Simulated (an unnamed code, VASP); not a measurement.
Given: the input of a run of the unnamed code on I.

Contents of input.yaml:

```yaml
crystal:
  lattice:
    - [2.5383465792, -3.7066249365, 0.0]
    - [2.5383465792, 3.7066249365, 0.0]
    - [-1.620874837, 0.0, 2.3810977968]
  atoms:
    - { symbol: I, position: [0.5, 0.5, 0.5] }
kpoints:
  mp_grid: { grid: [7, 7, 11] }
scf:
  occupations: { method: fermi_dirac, width: 0.05 }
hamiltonian:
  xc: lda
  pseudopotentials: { kind: all_electron, lapw: { basis_error: 0.001 } }
output:
  forces: true
  stress: true
relax:
  f_tol: 0.005
  max_steps: 60
  cell: {}
```

Potentials or basis: all-electron LAPW, scalar-relativistic.

Run with:

```bash
$ dft run input.yaml --threads 1 --pin off --max-ram 3072MiB --backend cpu --events-out ev --progress --plain --runs-dir out
```

Task: Translate it to VASP 6.6.1. Potentials there: VASP PAW LDA potentials, release 64 (I).

Result: As run (the cutoff follows the program's own potentials):

Contents of INCAR:

```
SYSTEM = I
ALGO = Normal
EDIFF = 1E-6
EDIFFG = -0.005
ENCUT = 600
IBRION = 2
ISIF = 3
ISMEAR = -1
LASPH = .TRUE.
LCHARG = .FALSE.
LREAL = .FALSE.
LWAVE = .FALSE.
NELM = 80
NSW = 80
PREC = Accurate
SIGMA = 0.05
```

KPOINTS

```
k-points
0
G
  7 7 11
  0 0 0
```

Contents of POSCAR:

```
I
1.0
    2.5383465792     -3.7066249365      0.0000000000
    2.5383465792      3.7066249365      0.0000000000
   -1.6208748370      0.0000000000      2.3810977968
I
1
Direct
    0.5000000000      0.5000000000      0.5000000000
```

Potentials or basis: VASP PAW LDA potentials, release 64 (I).

Run with:

```sh
$ cat potpaw_LDA.64/I/POTCAR > POTCAR
$ mpirun -np 1 vasp_std > vasp.out
```

Both were run:

|  | VASP | unnamed code | unnamed code less VASP |
| --- | --- | --- | --- |
| relaxed volume (Å³/atom) | 35.49 | 35.53 | +0.036 |
| relaxed length of the cell vector where the two differ most in proportion (Å) | 4.212 | 4.202 | -0.0099 |

LDA's correlation is that of Perdew and Zunger in VASP and of Perdew and Wang (1992) in the unnamed code. The unnamed code ran all-electron here, and VASP with PAW potentials.

Spin-orbit coupling is off throughout. Noted on VASP's run: the volume moved by over 15 %. Noted on the unnamed code's run: the volume moved by over 15 %.

Run times:

- unnamed code: 124 s of wall time on 1 thread of an Arm Neoverse V2, started by `dft run input.yaml --threads 1 --pin off --max-ram 3072MiB --backend cpu --events-out ev --progress --plain --runs-dir out`.

Each run was timed once on a shared host, so it is rough. The unnamed code's time covers its whole relaxation, of 14 steps. The unnamed code was a development build.
